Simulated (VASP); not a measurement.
# Si (Fd-3m) in VASP: vibrations by perturbation theory with PBE

Aim: the vibrations by perturbation theory of Si with PBE.

All numbers are computed with VASP 6.6.1; they aren't measurements. Logs are shortened: lines on timing, memory, paths and dates and some standing lists are left out, and cuts for length are marked.

## 1. The cell of the first run

It takes space group Fd-3m (No. 227, cubic). Conventional cell: a = 5.431 Å, b = 5.431 Å, c = 5.431 Å, α = 90.00°, β = 90.00°, γ = 90.00°. Within 3.1 Å of Si (site symmetry -43m) lie 4 Si at 2.35 Å.

## 2. Vibrations by perturbation theory, PBE

INCAR

```
SYSTEM = Si
ALGO     = Normal         ! electronic algorithm
EDIFF    = 1E-8           ! SCF threshold, eV
ENCUT    = 500            ! plane-wave cutoff, eV
GGA      = PE             ! functional
GGA_COMPAT= .False.      
IBRION   = 8              ! ionic algorithm
ISIF     = 2              ! what is computed and relaxed
ISMEAR   = 0              ! smearing method
LASPH    = .True.         ! aspherical terms in the spheres
LCHARG   = .True.         ! write CHGCAR
LREAL    = .False.        ! projectors in reciprocal space
LWAVE    = .False.        ! write WAVECAR
NBANDS   = 11             ! bands
NELM     = 120            ! most SCF steps
NSW      = 1              ! ionic steps
PREC     = Accurate       ! precision mode
SIGMA    = 0.01           ! smearing width, eV
```

KPOINTS

```
k-points
0
Gamma
  6 6 6
  0 0 0
```

POSCAR

```
Si
1.0
    0.0000000000      2.7155000000      2.7155000000
    2.7155000000      0.0000000000      2.7155000000
    2.7155000000      2.7155000000      0.0000000000
Si
2
Direct
    0.1250000000      0.1250000000      0.1250000000
    0.8750000000      0.8750000000      0.8750000000
```

Potentials or basis: VASP PAW PBE potentials, release 64 (Si).

Command:

```bash
$ cat potpaw_PBE.64/Si/POTCAR > POTCAR
$ mpirun -np 1 vasp_std > vasp.out
```

OUTCAR:

```text
SYSTEM = Si
   EDIFF = 1E-8
   ENCUT = 500
   GGA = PE
   IBRION = 8
   ISIF = 2
   ISMEAR = 0
   LASPH = .True.
   LREAL = .False.
   NELM = 120
   NSW = 1
   PREC = Accurate

 ion  position               nearest neighbor table
   1  0.125  0.125  0.125-   2 2.35   2 2.35   2 2.35   2 2.35
   2  0.875  0.875  0.875-   1 2.35   1 2.35   1 2.35   1 2.35

  LATTYP: Found a face centered cubic cell.
 ALAT       =     5.4310000000

  Lattice vectors:

 A1 = (   0.0000000000,   2.7155000000,   2.7155000000)
 A2 = (   2.7155000000,   0.0000000000,   2.7155000000)
 A3 = (   2.7155000000,   2.7155000000,   0.0000000000)

Analysis of symmetry for initial positions (statically):
=====================================================================
 Subroutine PRICEL returns:
 Original cell was already a primitive cell.

 Routine SETGRP: Setting up the symmetry group for a
 face centered cubic supercell.

 Subroutine GETGRP returns: Found 48 space group operations
 (whereof 12 operations were pure point group operations)
 out of a pool of 48 trial point group operations.

The static configuration has the point symmetry D_3d.
 The point group associated with its full space group is O_h .

Analysis of symmetry for dynamics (positions and initial velocities):
=====================================================================
 Subroutine PRICEL returns:
 Original cell was already a primitive cell.

 Routine SETGRP: Setting up the symmetry group for a
 face centered cubic supercell.

 Subroutine GETGRP returns: Found 48 space group operations
 (whereof 12 operations were pure point group operations)
 out of a pool of 48 trial point group operations.

The dynamic configuration has the point symmetry D_3d.
 The point group associated with its full space group is O_h .

 Subroutine INISYM returns: Found 48 space group operations
 (whereof 12 operations are pure point group operations),
 and found     1 'primitive' translations

----------------------------------------------------------------------------------------

                                     Primitive cell

  volume of cell :      40.0479

  direct lattice vectors                    reciprocal lattice vectors
     0.000000000  2.715500000  2.715500000    -0.184128153  0.184128153  0.184128153
     2.715500000  0.000000000  2.715500000     0.184128153 -0.184128153  0.184128153
     2.715500000  2.715500000  0.000000000     0.184128153  0.184128153 -0.184128153

  length of vectors
     3.840296929  3.840296929  3.840296929     0.318919316  0.318919316  0.318919316

  position of ions in fractional coordinates (direct lattice)
     0.125000000  0.125000000  0.125000000
     0.875000000  0.875000000  0.875000000

  ion indices of the primitive-cell ions
   primitive index   ion index
                 1           1
                 2           2

----------------------------------------------------------------------------------------

 KPOINTS: k-points

Automatic generation of k-mesh.
 Grid dimensions read from file:
 generate k-points for:    6    6    6

 Generating k-lattice:

  Cartesian coordinates                     Fractional coordinates (reciprocal lattice)
    -0.030688026  0.030688026  0.030688026     0.166666667  0.000000000  0.000000000
     0.030688026 -0.030688026  0.030688026     0.000000000  0.166666667  0.000000000
     0.030688026  0.030688026 -0.030688026     0.000000000  0.000000000  0.166666667

  Length of vectors
     0.053153219  0.053153219  0.053153219

  Shift w.r.t. Gamma in fractional coordinates (k-lattice)
     0.000000000  0.000000000  0.000000000

 Subroutine IBZKPT returns following result:
 ===========================================

 Found     16 irreducible k-points:

 Following reciprocal coordinates:
            Coordinates               Weight
  0.000000  0.000000  0.000000      1.000000
  0.166667  0.000000  0.000000      8.000000
  0.333333  0.000000  0.000000      8.000000
  0.500000  0.000000  0.000000      4.000000
  0.166667  0.166667  0.000000      6.000000
  0.333333  0.166667  0.000000     24.000000
[... 8 lines left out ...]
 -0.333333  0.333333  0.166667     24.000000
 -0.333333  0.500000  0.166667     12.000000
   k-points           NKPTS =     16   k-points in BZ     NKDIM =     16   number of bands    NBANDS=     11
   number of dos      NEDOS =    301   number of ions     NIONS =      2
   total plane-waves  NPLWV =  21952
[... 18 lines left out ...]
   NSW    =      1    number of steps for IOM
   IBRION =      8    ionic relax: 0-MD 1-quasi-New 2-CG
   NFREE  =      0    steps in history (QN), initial steepest desc. (CG)
   ISIF   =      2    stress and relaxation
   ISYM   =      2    0-nonsym 1-usesym 2-fastsym
   POTIM  = 0.5000    time-step for ionic-motion
   TEBEG  =    0.0;   TEEND  =   0.0 temperature during run
   PSTRESS=    0.0 pullay stress
   NELECT =       8.0000    total number of electrons
   NUPDOWN=      -1.0000    fix difference up-down
   EMIN   =  10.00;   EMAX   =-10.00  energy-range for DOS
   EFERMI =   0.00;   METHOD = LEGACY
   ISMEAR =     0;   SIGMA  =   0.01  broadening in eV -4-tet -1-fermi 0-gaus
   EFERMI_NEDOS =   21; number of points for ismear=-14 and -15
   IALGO  =     38    algorithm
   IMIX   =      4    mixing-type and parameters
     AMIX     =   0.40;   BMIX     =  1.00
     AMIX_MAG =   1.60;   BMIX_MAG =  1.00
  volume/ion in A,a.u.               =      20.02       135.13
  Fermi-wavevector in a.u.,A,eV,Ry     =   0.956999  1.808467 12.460868  0.915848
  Thomas-Fermi vector in A             =   2.085978
   LORBIT       =      0    0 simple, 1 ext, 2 COOP (PROOUT), +10 PAW based schemes
   GGA     = PE    functional components
   LHFCALC =     F    Hartree Fock is set to
   AEXX    =    0.0000 exact exchange contribution
   IVDW    =     0    specifies the selected vdW correction
   LEPSILON=     F    determine dielectric tensor
   LRPA    =     F    only Hartree local field effects (RPA)
 non-spin polarized calculation
 Gauss-broadening in eV      SIGMA  =   0.01
  energy-cutoff  :      500.00
  volume of cell :       40.05
 maximum number of plane-waves:      1034
   NGX = 13   NGY = 13   NGZ = 13

--------------------------------------- Ionic step        1  -------------------------------------------

 number of electron       8.0000001 magnetization

 Free energy of the ion-electron system (eV)
  ---------------------------------------------------
  ext. energy  EPLUGINS =         0.00000000
  ---------------------------------------------------
  free energy    TOTEN  =       -10.82098359 eV

  energy without entropy =      -10.82098359  energy(sigma->0) =      -10.82098359

 E-fermi :   5.9038     XC(G=0):  -9.4036

 val. band max:        5.8323468499   @ k =   0.0000   0.0000   0.0000
 cond. band min:       6.5401838169   @ k =   0.5000   0.5000   0.0000
 fundamental gap:      0.7078369670
 Fermi energy:         5.9038440232

 k-point     1 :       0.0000    0.0000    0.0000
  band No.  band energies     occupation
      1      -6.1255      2.00000
      2       5.8323      2.00000
      3       5.8323      2.00000
      4       5.8323      2.00000
      5       8.3946      0.00000
      6       8.3946      0.00000
      7       8.3946      0.00000
      8       9.2049      0.00000
      9      13.5481      0.00000
     10      13.5481      0.00000
     11      13.7913      0.00000
[... 197 lines left out ...]
 k-point    16 :      -0.3333    0.5000    0.1667
  band No.  band energies     occupation
      1      -1.8613      2.00000
      2      -1.8613      2.00000
      3       2.1894      2.00000
      4       2.1894      2.00000
      5       8.5793      0.00000
      6       8.5793      0.00000
      7      12.5950      0.00000
      8      12.5950      0.00000
      9      16.4060      0.00000
     10      16.4060      0.00000
     11      18.7888      0.00000

------------------------ aborting loop because EDIFF is reached ----------------------------------------

  FORCE on cell =-STRESS in cart. coord.  units (eV):
  Direction    XX          YY          ZZ          XY          YZ          ZX
  --------------------------------------------------------------------------------------
  -------------------------------------------------------------------------------------
  Total        0.4993652      0.4993652      0.4993652      0.0000000      0.0000000     -0.0000000
  in kB       19.9778808     19.9778808     19.9778808      0.0000000      0.0000000     -0.0000000
  external PRESSURE =      19.9778808 kB  Pullay stress =       0.0000000 kB

 VOLUME and BASIS-vectors are now :
 -----------------------------------------------------------------------------
  energy-cutoff  :      500.00
  volume of cell :       40.05
      direct lattice vectors                 reciprocal lattice vectors
     0.000000000  2.715500000  2.715500000    -0.184128153  0.184128153  0.184128153
     2.715500000  0.000000000  2.715500000     0.184128153 -0.184128153  0.184128153
     2.715500000  2.715500000  0.000000000     0.184128153  0.184128153 -0.184128153

 POSITION                                       TOTAL-FORCE (eV/Angst)
 -----------------------------------------------------------------------------------
      0.67888      0.67888      0.67888         0.000000      0.000000      0.000000
      4.75213      4.75213      4.75213        -0.000000     -0.000000     -0.000000
 -----------------------------------------------------------------------------------
    total drift:                               -0.000000     -0.000000     -0.000000

  FREE ENERGIE OF THE ION-ELECTRON SYSTEM (eV)
  ---------------------------------------------------
  free  energy   TOTEN  =       -10.8209835855 eV

  energy  without entropy=      -10.8209835855  energy(sigma->0) =      -10.82098359

[... ionic steps 2 to 3 ...]

--------------------------------------- Ionic step        4  -------------------------------------------

 Free energy of the ion-electron system (eV)
  ---------------------------------------------------
  ---------------------------------------------------
  free energy    TOTEN  =        -0.01743533 eV

  energy without entropy =       -0.01743533

------------------------ aborting loop because EDIFF is reached ----------------------------------------

 INTERNAL STRAIN TENSOR  FOR ION    1  DIRECTION 1   (eV/Angst):
 -----------------------------------------------------------------------------
     0.00665  0.00000  0.00000
    -0.00000 -0.00193 -9.50385
     0.00000 -9.50385 -0.00193

 INTERNAL STRAIN TENSOR FOR ION    2 for displacements in x,y,z  (eV/Angst):
          X           Y           Z          XY          YZ          ZX
  --------------------------------------------------------------------------------
  x     0.00000     0.00000     0.00000     0.00000     9.50385    -0.00000
  y     0.00000     0.00000     0.00000    -0.00000    -0.00000     9.50385
  z     0.00000     0.00000     0.00000     9.50385    -0.00000     0.00000

 SECOND DERIVATIVES (NOT SYMMETRIZED)
 ------------------------------------
               1X          1Y          1Z          2X          2Y          2Z
  1X   -13.689926    0.000000    0.000000   13.689926    0.000000    0.000000
  1Y     0.000000  -13.689926    0.000000    0.000000   13.689926    0.000000
  1Z     0.000000    0.000000  -13.689926    0.000000    0.000000   13.689926
  2X    13.689926    0.000000    0.000000  -13.689926    0.000000    0.000000
  2Y     0.000000   13.689926    0.000000    0.000000  -13.689926    0.000000
  2Z     0.000000    0.000000   13.689926    0.000000    0.000000  -13.689926

 Eigenvectors and eigenvalues of the dynamical matrix
 ----------------------------------------------------

   1 f  =   15.435797 THz    96.985973 2PiTHz  514.882768 cm-1    63.837299 meV
             X         Y         Z           dx          dy          dz
      0.678875  0.678875  0.678875     0.000000   -0.707107    0.000000
      4.752125  4.752125  4.752125     0.000000    0.707107    0.000000
[... 21 lines left out ...]
   6 f  =    0.000000 THz     0.000000 2PiTHz    0.000000 cm-1     0.000000 meV
             X         Y         Z           dx          dy          dz
      0.678875  0.678875  0.678875     0.000000    0.000000    0.707107
      4.752125  4.752125  4.752125     0.000000    0.000000    0.707107

--------------------------------------------------------------------------------------------------------

 ELASTIC MODULI CONTR FROM IONIC RELAXATION (kBar)
 Direction    XX          YY          ZZ          XY          YZ          ZX
 --------------------------------------------------------------------------------
 XX           0.0000      0.0000      0.0000      0.0000      0.0000      0.0000
 YY           0.0000      0.0000      0.0000      0.0000      0.0000      0.0000
 ZZ           0.0000      0.0000      0.0000      0.0000      0.0000      0.0000
 XY           0.0000      0.0000      0.0000   -263.9546     -0.0000      0.0000
 YZ           0.0000      0.0000      0.0000     -0.0000   -263.9546      0.0000
 ZX           0.0000      0.0000      0.0000      0.0000      0.0000   -263.9546
 --------------------------------------------------------------------------------
```

Run time: 50 s. Hardware: 1 thread of Intel Xeon (Emerald Rapids), shared host; peak memory 0.18 GiB.

What came out:

```yaml
Highest_phonon_frequency_at_Γ: 515 cm⁻¹
```

Phonon frequencies in cm⁻¹ (negative: imaginary):
```
              q point        frequencies
(0.000, 0.000, 0.000)  0 0 0 515 515 515
```

Caveat: the cell stands under pressure or tension, which shifts response properties.
